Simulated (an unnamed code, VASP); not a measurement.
**ScS4: VASP beside the unnamed code**

```
Sc S
1.0
     4.30029    0.00000    0.00000
    -2.15014    3.72416    0.00000
     0.00000    0.00000    6.83597
Sc S
1 4
Direct
  0.00000 0.00000 0.50000
  0.33333 0.66667 0.69451
  0.66667 0.33333 0.69451
  0.66667 0.33333 0.30549
  0.33333 0.66667 0.30549
```

Alike in both runs: task relaxation of cell and atoms; functional PBE; k mesh 6 × 6 × 4; occupations gaussian, width 0.1 eV; no spin polarisation.

|  | VASP | unnamed code |
| --- | --- | --- |
| version | VASP 6.6.1 | unnamed code |
| potentials or method | VASP PAW PBE potentials, release 64 (Sc_sv, S) | scalar-relativistic, plane waves, PAW |
| plane-wave cutoff (eV) | 600 | 420 |
| valence electrons in the cell | 35 | 35 |

The unnamed code gave:

* gap on the k mesh at the Fermi level, each at its own relaxed structure (eV): none
* relaxed volume (Å³/atom): 20.44
* relaxed length of the cell vector where the two differ most in proportion (Å): 5.101

Q: Which values does VASP return?

A: gap on the k mesh at the Fermi level, each at its own relaxed structure (eV): none; relaxed volume (Å³/atom): 22.74; relaxed length of the cell vector where the two differ most in proportion (Å): 6.576.

A gap of «none» marks a metal or a gap that the smearing closes.

Cost of the runs:

- unnamed code: 43 s of wall time on 1 thread of an AMD EPYC 7B13 (Zen 3), started by `dft run input.yaml --threads 1 --pin off --max-ram 2560MiB --backend cpu --events-out ev --progress --plain --runs-dir out`.

Each time is that of a single run on a shared host, so it is rough. The unnamed code's time covers its whole relaxation, of 16 steps. The unnamed code was a development build. These times show the scale of the cost.
